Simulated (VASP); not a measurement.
# FeO (Pm-3m) in VASP: single point with LDA+U

Aim: the single point of FeO with LDA+U.

Program: VASP 6.6.1. These are calculated values, not measurements. Logs are shortened: lines on timing, memory, paths and dates and some standing lists are left out, and cuts for length are marked.

### 1 The cell of the first run

Symmetry: Pm-3m, No. 221, cubic system. The conventional cell has a = 2.612 Å, b = 2.612 Å, c = 2.612 Å, α = 90.00°, β = 90.00°, γ = 90.00°. Fe (site symmetry m-3m) has 8 O at 2.26 Å and 6 Fe at 2.61 Å within 3.0 Å. O (site symmetry m-3m) has 8 Fe at 2.26 Å and 6 O at 2.61 Å within 3.0 Å.

### 2 Single point, LDA+U, collinear spin, antiferromagnetic start

Contents of INCAR:

```
SYSTEM = FeO
  ALGO = Normal
  EDIFF = 1E-6
  ENCUT = 600
  GGA_COMPAT = .FALSE.
  ISIF = 2
  ISMEAR = 0
  ISPIN = 2
  LASPH = .TRUE.
  LCHARG = .FALSE.
  LDAU = .TRUE.
  LDAUJ = 0 0
  LDAUL = 2 -1
  LDAUPRINT = 1
  LDAUTYPE = 2
  LDAUU = 3 0
  LMAXMIX = 4
  LORBIT = 11
  LREAL = .FALSE.
  LWAVE = .FALSE.
  MAGMOM = 3 -3 0 0
  NBANDS = 26
  NELM = 200
  PREC = Accurate
  SIGMA = 0.05
```

Contents of KPOINTS:

```
k-points
0
G
  6 6 6
  0 0 0
```

Contents of POSCAR:

```
FeO
1.0
    0.0000000000      2.6124696300      2.6124696300
    2.6124696300      0.0000000000      2.6124696300
    2.6124696300      2.6124696300      0.0000000000
Fe O
2 2
Direct
    0.0000000000      0.0000000000      0.0000000000
    0.5000000000      0.5000000000      0.5000000000
    0.2500000000      0.2500000000      0.2500000000
    0.7500000000      0.7500000000      0.7500000000
```

Potentials or basis: VASP PAW LDA potentials, release 64 (Fe, O).

Started as:

```bash
$ cat potpaw_LDA.64/Fe/POTCAR potpaw_LDA.64/O/POTCAR > POTCAR
$ mpirun -np 1 vasp_std > vasp.out
```

OUTCAR:

```text
SYSTEM = FeO
   EDIFF = 1E-6
   ENCUT = 600
   ISIF = 2
   ISMEAR = 0
   ISPIN = 2
   LASPH = .TRUE.
   LORBIT = 11
   LREAL = .FALSE.
   NELM = 200
   PREC = Accurate

 ion  position               nearest neighbor table
   1  0.000  0.000  0.000-   3 2.26   4 2.26   4 2.26   4 2.26   4 2.26   3 2.26   3 2.26   3 2.26
                             2 2.61   2 2.61   2 2.61   2 2.61   2 2.61   2 2.61
   2  0.500  0.500  0.500-   3 2.26   4 2.26   3 2.26   3 2.26   3 2.26   4 2.26   4 2.26   4 2.26
                             1 2.61   1 2.61   1 2.61   1 2.61   1 2.61   1 2.61
   3  0.250  0.250  0.250-   1 2.26   2 2.26   1 2.26   1 2.26   1 2.26   2 2.26   2 2.26   2 2.26

   4  0.750  0.750  0.750-   1 2.26   2 2.26   2 2.26   2 2.26   2 2.26   1 2.26   1 2.26   1 2.26

  LATTYP: Found a face centered cubic cell.
 ALAT       =     5.2249392600

  Lattice vectors:

 A1 = (   0.0000000000,   2.6124696300,   2.6124696300)
 A2 = (   2.6124696300,   0.0000000000,   2.6124696300)
 A3 = (   2.6124696300,   2.6124696300,   0.0000000000)

Analysis of symmetry for initial positions (statically):
=====================================================================
 Subroutine PRICEL returns following result:

  LATTYP: Found a simple cubic cell.
 ALAT       =     2.6124696300
[... 12 lines left out ...]
 Subroutine GETGRP returns: Found 48 space group operations
 (whereof 48 operations were pure point group operations)
 out of a pool of 48 trial point group operations.

The static configuration has the point symmetry O_h .

Analysis of symmetry for dynamics (positions and initial velocities):
=====================================================================
 Subroutine PRICEL returns following result:

  LATTYP: Found a simple cubic cell.
 ALAT       =     2.6124696300
[... 12 lines left out ...]
 Subroutine GETGRP returns: Found 48 space group operations
 (whereof 48 operations were pure point group operations)
 out of a pool of 48 trial point group operations.

The dynamic configuration has the point symmetry O_h .

Analysis of structural, dynamic, and magnetic symmetry:
=====================================================================
 Subroutine PRICEL returns following result:

  LATTYP: Found a simple cubic cell.
[... 214 lines left out ...]
  o =  0.9104  v =  0.0000  0.0000  0.0000  0.0000  0.0000  0.0000  0.0000 -0.0530 -0.0000 -0.9986      0.0000  0.0000  0.0000  0.0000  0.0000  0.0000  0.0000  0.0000  0.0000  0.0000
  o =  0.9866  v =  0.0000  0.0000  0.0000  0.0000  0.0000  1.0000  0.0000  0.0000  0.0000  0.0000      0.0000  0.0000  0.0000  0.0000  0.0000  0.0000  0.0000  0.0000  0.0000  0.0000
  o =  0.9866  v =  0.0000  0.0000  0.0000  0.0000  0.0000  0.0000  0.7877 -0.0000 -0.6161  0.0000      0.0000  0.0000  0.0000  0.0000  0.0000  0.0000  0.0000  0.0000  0.0000  0.0000
  o =  0.9866  v =  0.0000  0.0000  0.0000  0.0000  0.0000  0.0000  0.6161 -0.0000  0.7877  0.0000      0.0000  0.0000  0.0000  0.0000  0.0000  0.0000  0.0000  0.0000  0.0000  0.0000

 number of electron      28.0000012 magnetization      -0.0000000

 Free energy of the ion-electron system (eV)
  ---------------------------------------------------
  ext. energy  EPLUGINS =         0.00000000
  ---------------------------------------------------
  free energy    TOTEN  =       -27.91276281 eV

  energy without entropy =      -27.90485445  energy(sigma->0) =      -27.90880863

 E-fermi :   6.4117     XC(G=0): -13.3865

 val. band max:        6.3914483296   @ k =   0.5000   0.3333   0.0000
 cond. band min:       6.4344583904   @ k =   0.5000   0.5000   0.0000
 fundamental gap:      0.0430100608
 Fermi energy:         6.4117000927

 spin component 1

 k-point     1 :       0.0000    0.0000    0.0000
  band No.  band energies     occupation
      1     -13.4978      1.00000
      2     -10.3604      1.00000
      3      -1.0874      1.00000
      4      -1.0874      1.00000
      5      -1.0874      1.00000
      6       1.6267      1.00000
[... 453 lines left out ...]
     25      23.1278      0.00000
     26      23.7292      0.00000
 Fermi energy:         6.4117000927

 spin component 2

 k-point     1 :       0.0000    0.0000    0.0000
  band No.  band energies     occupation
      1     -13.4978      1.00000
      2     -10.3604      1.00000
      3      -1.0874      1.00000
      4      -1.0874      1.00000
      5      -1.0874      1.00000
      6       1.6267      1.00000
[... 453 lines left out ...]
     25      23.1278      0.00000
     26      23.7292      0.00000

------------------------ aborting loop because EDIFF is reached ----------------------------------------

  FORCE on cell =-STRESS in cart. coord.  units (eV):
  Direction    XX          YY          ZZ          XY          YZ          ZX
  --------------------------------------------------------------------------------------
  -------------------------------------------------------------------------------------
  Total       -2.3307254     -2.3307254     -2.3307254      0.0000000     -0.0000000      0.0000000
  in kB     -104.7171813   -104.7171813   -104.7171813      0.0000000     -0.0000000      0.0000000
  external PRESSURE =    -104.7171813 kB  Pullay stress =       0.0000000 kB

 VOLUME and BASIS-vectors are now :
 -----------------------------------------------------------------------------
  energy-cutoff  :      600.00
  volume of cell :       35.66
      direct lattice vectors                 reciprocal lattice vectors
     0.000000000  2.612469630  2.612469630    -0.191389785  0.191389785  0.191389785
     2.612469630  0.000000000  2.612469630     0.191389785 -0.191389785  0.191389785
     2.612469630  2.612469630  0.000000000     0.191389785  0.191389785 -0.191389785

 POSITION                                       TOTAL-FORCE (eV/Angst)
 -----------------------------------------------------------------------------------
      0.00000      0.00000      0.00000        -0.000000     -0.000000     -0.000000
      2.61247      2.61247      2.61247         0.000000      0.000000      0.000000
      1.30623      1.30623      1.30623        -0.000000      0.000000     -0.000000
      3.91870      3.91870      3.91870         0.000000     -0.000000      0.000000
 -----------------------------------------------------------------------------------
    total drift:                                0.000000     -0.000000     -0.000000

  FREE ENERGIE OF THE ION-ELECTRON SYSTEM (eV)
  ---------------------------------------------------
  free  energy   TOTEN  =       -27.9127628130 eV

  energy  without entropy=      -27.9048544518  energy(sigma->0) =      -27.90880863

 total charge

# of ion       s       p       d       tot
------------------------------------------
    1        0.309   0.390   6.156   6.855
    2        0.309   0.390   6.156   6.855
    3        1.555   3.389   0.000   4.944
    4        1.555   3.389   0.000   4.944
--------------------------------------------------
tot          3.727   7.559  12.311  23.597

 magnetization (x)

# of ion       s       p       d       tot
------------------------------------------
    1        0.010   0.021   3.378   3.410
    2       -0.010  -0.021  -3.378  -3.410
    3        0.000   0.000   0.000   0.000
    4        0.000   0.000   0.000   0.000
--------------------------------------------------
tot          0.000   0.000   0.000   0.000
```

stdout:

```text
POSCAR found type information on POSCAR FeO
 POSCAR found :  2 types and       4 ions
 scaLAPACK will be used
 LDA part: xc-table for (Slater(with rela. corr.)+CA(PZ))
 , standard interpolation
 POSCAR, INCAR and KPOINTS ok, starting setup
 FFT: planning ... GRIDC
 FFT: planning ... GRID_SOFT
 FFT: planning ... GRID
 WAVECAR not read
 entering main loop
```

Run time: 80 s. Hardware: 1 thread of Intel Xeon 8481C, shared host; peak memory 0.17 GiB.

Results:

```
Free energy                                           : -27.9128 eV
Pressure                                              : -10.5 GPa
Band gap on the k mesh                                : zero (filled and empty bands overlap)
Net moment                                            : 0.00 μB per cell
Site moments                                          : Fe +3.41, -3.41; O +0.00 μB
Valence electrons inside the program's atomic spheres : Fe 6.86; O 4.94
```

Eigenvalues of the final occupation matrices:
```tsv
site	spin	trace	eigenvalues
site 1 d	1	4.78	0.91 0.91 0.99 0.99 0.99
site 1 d	2	1.40	0.14 0.14 0.14 0.50 0.50
site 2 d	1	1.40	0.14 0.14 0.14 0.50 0.50
site 2 d	2	4.78	0.91 0.91 0.99 0.99 0.99
```

Caveat: the cell stands under tension. The state reached can hang on the start; a lower one may exist.

The gap in the log of VASP goes by the Fermi energy; the results here count the filled bands.